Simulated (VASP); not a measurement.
# Al (a cell with a defect) in VASP: single point with PBEsol

Aim: the single point of Al (a cell with a defect) with PBEsol.

All numbers are computed with VASP 6.6.1; they aren't measurements. Logs are shortened: lines on timing, memory, paths and dates and some standing lists are left out, and cuts for length are marked.

**1. The cell of the first run**

The cell holds a defect, 31 atoms: a = 8.100 Å, b = 8.100 Å, c = 8.100 Å, α = 90.00°, β = 90.00°, γ = 90.00°.

**2. Single point, PBEsol**

The input, INCAR:

```
SYSTEM = Al
PREC = Accurate ; ENCUT = 400
EDIFF = 1E-6 ; ISMEAR = -1
SIGMA = 0.15 ; LREAL = Auto
LASPH = .True. ; NELM = 120
ALGO = Normal ; ISIF = 2
LWAVE = .False. ; LCHARG = .True.
GGA = PS ; LELF = .True.
LVHAR = .True. ; NBANDS = 68
GGA_COMPAT = .False.
```

The input, KPOINTS:

```
Automatic mesh
0
Gamma
  1 1 1
  0 0 0
```

The input, POSCAR:

```
Al
1.0
    8.1000000000      0.0000000000      0.0000000000
    0.0000000000      8.1000000000      0.0000000000
    0.0000000000      0.0000000000      8.1000000000
Al
31
Direct
    0.5022041975     -0.0002051852      0.0017339506
    0.7467550617      0.2536835802     -0.0026207407
    0.8750635802     -0.0002060494      0.3745858025
   -0.0019792593     -0.0002034568      0.0080083951
    0.2511232099      0.2626562963     -0.0014688889
    0.4949032099      0.4997919753     -0.0055709877
    0.7467554321      0.7459033333     -0.0026202469
    0.2416630864     -0.0002058025      0.2516249383
    0.4978529630      0.2536840741      0.2462829630
    0.7474280247      0.4997944444      0.2469566667
    0.5084779012     -0.0002034568      0.4975508642
    0.7405276543      0.2686228395      0.5091245679
    0.7520937037     -0.0002059259      0.7411998765
    0.0040474074      0.4997923457     -0.0074049383
    0.2511217284      0.7369333333     -0.0014680247
    0.0095969136      0.2686254321      0.2400527160
    0.2570561728      0.4997927160      0.2455985185
    0.4978541975      0.7459038272      0.2462827160
    0.2522690123      0.2536809877      0.5028977778
    0.4930674074      0.4997922222      0.5035780247
    0.7405260494      0.7309634568      0.5091237037
    0.2479261728     -0.0002051852      0.7474548148
    0.4990017284      0.2626567901      0.7506519753
    0.7460718519      0.4997920988      0.7565841975
    0.0095965432      0.7309614815      0.2400509877
    0.0026939506      0.4997937037      0.5022237037
    0.2522688889      0.7459079012      0.5028970370
    0.0033686420      0.2536800000      0.7517991358
    0.2552219753      0.4997941975      0.7547522222
    0.4990020988      0.7369320988      0.7506500000
    0.0033683951      0.7459090123      0.7517976543
```

Potentials or basis: VASP PAW PBE potentials, release 64 (Al).

Launch:

```
> cat potpaw_PBE.64/Al/POTCAR > POTCAR
> mpirun -np 1 vasp_gam > vasp.out
```

OUTCAR:

```text
SYSTEM = Al
   PREC = Accurate
   ENCUT = 400
   EDIFF = 1E-6
   ISMEAR = -1
   LREAL = Auto
   LASPH = .True.
   NELM = 120
   ISIF = 2
   GGA = PS

 ion  position               nearest neighbor table
   1  0.502  1.000  0.002-   9 2.86   2 2.86  18 2.86   7 2.86  22 2.91  13 2.92   8 2.92   5 2.94
                            15 2.94  23 2.94  30 2.94
   2  0.747  0.254  0.997-  24 2.79  23 2.83  10 2.84   9 2.85   6 2.85   1 2.86  28 2.88  14 2.88
                             4 2.89  16 2.90  13 2.92
   3  0.875  1.000  0.375-  16 2.67  12 2.67  25 2.67  21 2.67   4 3.13  11 3.13   8 3.13  13 3.13
[... 43 lines left out ...]
  25  0.010  0.731  0.240-   3 2.67  14 2.74  17 2.74  15 2.77  10 2.83  26 2.83   4 2.88   8 2.88
                             7 2.90  27 2.90  21 3.08
  26  0.003  0.500  0.502-  12 2.83  21 2.83  16 2.83  25 2.83  19 2.84  27 2.84  28 2.84  31 2.84
                            29 2.89  10 2.92  24 2.93  17 2.93
  27  0.252  0.746  0.503-  20 2.79  30 2.83  26 2.84  31 2.85  29 2.85  22 2.86  18 2.88  17 2.88
                             8 2.89  25 2.90  11 2.92
  28  0.003  0.254  0.752-  14 2.79   5 2.83  26 2.84  19 2.85  29 2.85  22 2.86   2 2.88  24 2.88
                            13 2.89  12 2.90   4 2.92
  29  0.255  0.500  0.755-   6 2.75   5 2.75  23 2.75  30 2.75  15 2.75  14 2.80  20 2.80  28 2.85
                            19 2.85  31 2.85  27 2.85  26 2.89
  30  0.499  0.737  0.751-  29 2.75   6 2.75  21 2.77  24 2.77  20 2.77   7 2.83  27 2.83  15 2.84
                            22 2.94   1 2.94  13 2.96  11 2.96
  31  0.003  0.746  0.752-  14 2.79  15 2.83  26 2.84  27 2.85  29 2.85  22 2.86   7 2.88  24 2.88
                            13 2.89  21 2.90   4 2.92

  LATTYP: Found a simple cubic cell.
 ALAT       =     8.1000000000

  Lattice vectors:

 A1 = (   8.1000000000,   0.0000000000,   0.0000000000)
 A2 = (   0.0000000000,   8.1000000000,   0.0000000000)
 A3 = (   0.0000000000,   0.0000000000,   8.1000000000)

Analysis of symmetry for initial positions (statically):
=====================================================================
 Subroutine PRICEL returns:
 Original cell was already a primitive cell.

 Routine SETGRP: Setting up the symmetry group for a
 simple cubic supercell.

 Subroutine GETGRP returns: Found  4 space group operations
 (whereof  1 operations were pure point group operations)
 out of a pool of 48 trial point group operations.

The static configuration has the point symmetry C_1 .
 The point group associated with its full space group is C_2v.

Analysis of symmetry for dynamics (positions and initial velocities):
[... 152 lines left out ...]
   ISIF   =      2    stress and relaxation
   ISYM   =      2    0-nonsym 1-usesym 2-fastsym
   POTIM  = 0.5000    time-step for ionic-motion
   TEBEG  =    0.0;   TEEND  =   0.0 temperature during run
   PSTRESS=    0.0 pullay stress
   NELECT =      93.0000    total number of electrons
   NUPDOWN=      -1.0000    fix difference up-down
   EMIN   =  10.00;   EMAX   =-10.00  energy-range for DOS
   EFERMI =   0.00;   METHOD = LEGACY
   ISMEAR =    -1;   SIGMA  =   0.15  broadening in eV -4-tet -1-fermi 0-gaus
   EFERMI_NEDOS =   21; number of points for ismear=-14 and -15
   IALGO  =     38    algorithm
   IMIX   =      4    mixing-type and parameters
     AMIX     =   0.40;   BMIX     =  1.00
     AMIX_MAG =   1.60;   BMIX_MAG =  1.00
  volume/ion in A,a.u.               =      17.14       115.69
  Fermi-wavevector in a.u.,A,eV,Ry     =   0.915695  1.730412 11.408446  0.838497
  Thomas-Fermi vector in A             =   2.040466
   LORBIT       =      0    0 simple, 1 ext, 2 COOP (PROOUT), +10 PAW based schemes
   GGA     = PS    functional components
   LHFCALC =     F    Hartree Fock is set to
   AEXX    =    0.0000 exact exchange contribution
   IVDW    =     0    specifies the selected vdW correction
   LEPSILON=     F    determine dielectric tensor
   LRPA    =     F    only Hartree local field effects (RPA)
 non-spin polarized calculation
  energy-cutoff  :      400.00
  volume of cell :      531.44
 maximum number of plane-waves:      4886
 NGX is ok and might be reduce to    54

 number of electron      93.0000001 magnetization

 Free energy of the ion-electron system (eV)
  ---------------------------------------------------
  ext. energy  EPLUGINS =         0.00000000
  ---------------------------------------------------
  free energy    TOTEN  =      -110.54115495 eV

  energy without entropy =     -109.54465993  energy(sigma->0) =     -110.04290744

 E-fermi :   7.6688     XC(G=0): -10.0866

 val. band max:        7.4133937840   @ k =   0.0000   0.0000   0.0000
 cond. band min:       7.8620384682   @ k =   0.0000   0.0000   0.0000
 fundamental gap:      0.4486446842
 Fermi energy:         7.6687500887

 k-point     1 :       0.0000    0.0000    0.0000
  band No.  band energies     occupation
      1      -3.4384      2.00000
      2      -1.4090      2.00000
      3      -1.2355      2.00000
      4      -1.2208      2.00000
      5      -1.2033      2.00000
      6      -1.0425      2.00000
[... 50 lines left out ...]
     57       8.7687      0.00131
     58       8.8932      0.00057
 [bands above 58 left out]

------------------------ aborting loop because EDIFF is reached ----------------------------------------

  FORCE on cell =-STRESS in cart. coord.  units (eV):
  Direction    XX          YY          ZZ          XY          YZ          ZX
  --------------------------------------------------------------------------------------
  -------------------------------------------------------------------------------------
  Total      -10.7292995     -9.8558419    -10.7292995      0.0000000      0.0000000      1.6692813
  in kB      -32.3464702    -29.7131881    -32.3464702      0.0000000      0.0000000      5.0325149
  external PRESSURE =     -31.4687095 kB  Pullay stress =       0.0000000 kB

 VOLUME and BASIS-vectors are now :
 -----------------------------------------------------------------------------
  energy-cutoff  :      400.00
  volume of cell :      531.44
      direct lattice vectors                 reciprocal lattice vectors
     8.100000000  0.000000000  0.000000000     0.123456790  0.000000000  0.000000000
     0.000000000  8.100000000  0.000000000     0.000000000  0.123456790  0.000000000
     0.000000000  0.000000000  8.100000000     0.000000000  0.000000000  0.123456790

 POSITION                                       TOTAL-FORCE (eV/Angst)
 -----------------------------------------------------------------------------------
      4.06785      8.09834      0.01404        -0.002632     -0.000000     -0.002632
      6.04872      2.05484      8.07877        -0.001959     -0.008744      0.002653
      7.08801      8.09833      3.03415         0.000347     -0.000000      0.000347
      8.08397      8.09835      0.06487         0.004038     -0.000000     -0.003441
      2.03410      2.12752      8.08810         0.002553     -0.011113     -0.002374
      4.00872      4.04831      8.05487        -0.002991     -0.000000     -0.002991
[... 23 lines left out ...]
      4.04192      5.96915      6.08027        -0.002374      0.011113      0.002553
      0.02728      6.04186      6.08956         0.001717      0.008468     -0.002019
 -----------------------------------------------------------------------------------
    total drift:                                0.004567     -0.014873     -0.008860

  FREE ENERGIE OF THE ION-ELECTRON SYSTEM (eV)
  ---------------------------------------------------
  free  energy   TOTEN  =      -110.5411549501 eV

  energy  without entropy=     -109.5446599286  energy(sigma->0) =     -110.04290744
```

stdout:

```text
POSCAR found type information on POSCAR Al
 POSCAR found :  1 types and      31 ions
 scaLAPACK will be used
 -----------------------------------------------------------------------------
|                                                                             |
|                                                                             |
|     You enforced a specific xc type in the INCAR file but a different       |
|     I HOPE YOU KNOW WHAT YOU ARE DOING!                                     |
|                                                                             |
 -----------------------------------------------------------------------------

 LDA part: xc-table for (Slater+PW92), standard interpolation
 POSCAR, INCAR and KPOINTS ok, starting setup
 FFT: planning ... GRIDC
 FFT: planning ... GRID_SOFT
 FFT: planning ... GRID
 WAVECAR not read
 entering main loop
```

It took 49 s on 1 thread of Intel Xeon 8481C, shared host; peak memory 0.39 GiB.

Results:

```yaml
Free_energy: -110.5412 eV
Pressure: -3.1 GPa
Largest_force: 0.017 eV/Å
Band_gap_on_the_k_mesh: zero (an odd number of electrons rules out a gap without spin polarisation)
```

Forces in eV/Å, atoms in the order of the input:
```
Al  -0.003  0.000 -0.003
Al  -0.002 -0.009  0.003
Al   0.000  0.000  0.000
Al   0.004  0.000 -0.003
Al   0.003 -0.011 -0.002
Al  -0.003  0.000 -0.003
Al  -0.002  0.009  0.003
Al   0.004  0.000 -0.004
Al   0.003 -0.009 -0.002
Al   0.011  0.000  0.011
Al  -0.003  0.000  0.004
Al  -0.005  0.002  0.005
Al  -0.004  0.000  0.004
Al  -0.012  0.000  0.002
Al   0.003  0.011 -0.002
Al   0.005  0.002 -0.005
Al  -0.004  0.000  0.012
Al   0.003  0.009 -0.002
Al  -0.002 -0.008  0.002
Al   0.002  0.000 -0.012
Al  -0.005 -0.002  0.005
Al   0.002  0.000  0.002
Al  -0.002 -0.011  0.003
Al   0.012  0.000 -0.004
Al   0.005 -0.002 -0.005
Al  -0.012  0.000 -0.012
Al  -0.002  0.008  0.002
Al   0.002 -0.008 -0.002
Al   0.003  0.000  0.003
Al  -0.002  0.011  0.003
Al   0.002  0.008 -0.002
```

Levels at points of the mesh, in eV from the Fermi level:
| k point | band 42 | band 43 | band 44 | band 45 | band 46 | band 47 | band 48 | band 49 | band 50 | band 51 |
| --- | --- | --- | --- | --- | --- | --- | --- | --- | --- | --- |
| (0.00, 0.00, 0.00) | -0.71 | -0.52 | -0.52 | -0.45 | -0.26 | 0.19 | 0.21 | 0.25 | 0.28 | 0.39 |

Caveat: the k points lie up to 0.78 Å⁻¹ apart, too coarse for converged energies and pressures of a metal; the PAW data sets were made with another functional, which shifts forces and pressure a little.

The gap in the log of VASP goes by the Fermi energy; the results here count the filled bands.